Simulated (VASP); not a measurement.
Write the native input for VASP 6.6.1 that does the following.

* Task: single point
* Functional: PBE
* Potentials or basis: VASP PAW PBE potentials, release 64 (Pd)
* Cutoff: 520 eV
* k mesh: 12 × 12 × 1
* Occupations: fermi-dirac, width 0.05 eV
* Spin: no spin polarisation
* Dipole correction: yes
* k mesh for the DOS: 18 × 18 × 1
* Occupations for the DOS: tetrahedron
* Further INCAR settings: ALGO = Normal; EDIFF = 1e-07

The system is Pd, a slab with vacuum.

```xyz
5
Lattice="2.7889 0.0000 0.0000 0.0000 2.7889 0.0000 0.0000 0.0000 23.8881" Properties=species:S:1:pos:R:3 pbc="T T T"
Pd    0.0000    0.0000    8.0000
Pd    1.3944    1.3944    9.9720
Pd    0.0000    0.0000   11.9441
Pd    1.3944    1.3944   13.9161
Pd    0.0000    0.0000   15.8881
```

One way to write it, as run:

POSCAR

```
Pd
1.0
    2.7888697457      0.0000000000      0.0000000000
    0.0000000000      2.7888697457      0.0000000000
    0.0000000000      0.0000000000     23.8881000000
Pd
5
Direct
    0.0000000000      0.0000000000      0.3348944699
    0.5000000000      0.5000000000      0.4174472347
    0.0000000000      0.0000000000      0.5000000000
    0.5000000000      0.5000000000      0.5825527653
    0.0000000000      0.0000000000      0.6651055301
```

INCAR.step1

```
PREC     = Accurate       # precision mode
ENCUT    = 520            # plane-wave cutoff, eV
EDIFF    = 1E-7           # SCF threshold, eV
ISMEAR   = -1             # smearing method
SIGMA    = 0.05           # smearing width, eV
LREAL    = F              # projectors in reciprocal space
LASPH    = T              # aspherical terms in the spheres
NELM     = 80             # most SCF steps
ALGO     = Normal         # electronic algorithm
ISIF     = 2              # what is computed and relaxed
LWAVE    = F              # write WAVECAR
LCHARG   = T              # write CHGCAR
LMAXMIX  = 4              # l up to which the mixer works
LDIPOL   = T            
IDIPOL   = 3            
DIPOL    = 0.5 0.5 0.500
GGA      = PE             # functional
NBANDS   = 33             # bands
```

KPOINTS.step1

```
Automatic mesh
0
Gamma
  12 12 1
```

INCAR.step2

```
PREC     = Accurate       # precision mode
ENCUT    = 520            # plane-wave cutoff, eV
EDIFF    = 1E-7           # SCF threshold, eV
ISMEAR   = -5             # smearing method
SIGMA    = 0.05           # smearing width, eV
LREAL    = F              # projectors in reciprocal space
LASPH    = T              # aspherical terms in the spheres
NELM     = 80             # most SCF steps
ALGO     = Normal         # electronic algorithm
ISIF     = 2              # what is computed and relaxed
LWAVE    = F              # write WAVECAR
LCHARG   = F              # write CHGCAR
LMAXMIX  = 4              # l up to which the mixer works
LDIPOL   = T            
IDIPOL   = 3            
DIPOL    = 0.5 0.5 0.500
GGA      = PE             # functional
LORBIT   = 11             # projections on sites
NEDOS    = 2001           # points of the DOS
ICHARG   = 11             # starting density
```

KPOINTS.step2

```
Automatic mesh
0
Gamma
  18 18 1
```

Potentials or basis: VASP PAW PBE potentials, release 64 (Pd).

Launch:

```console
$ cat potpaw_PBE.64/Pd/POTCAR > POTCAR
$ cp INCAR.step1 INCAR
$ cp KPOINTS.step1 KPOINTS
$ mpirun -np 1 vasp_std > vasp.out
$ cp INCAR.step2 INCAR
$ cp KPOINTS.step2 KPOINTS
$ mpirun -np 1 vasp_std > vasp.out
```

Results of the run:

| Property | Result |
| --- | --- |
| Valence electrons inside the program's atomic spheres | Pd 9.21, 9.35, 9.38 (each value once) |

Wall time 11 min on 1 thread of Intel Xeon 8259CL, on a shared host, peak memory 0.43 GiB.
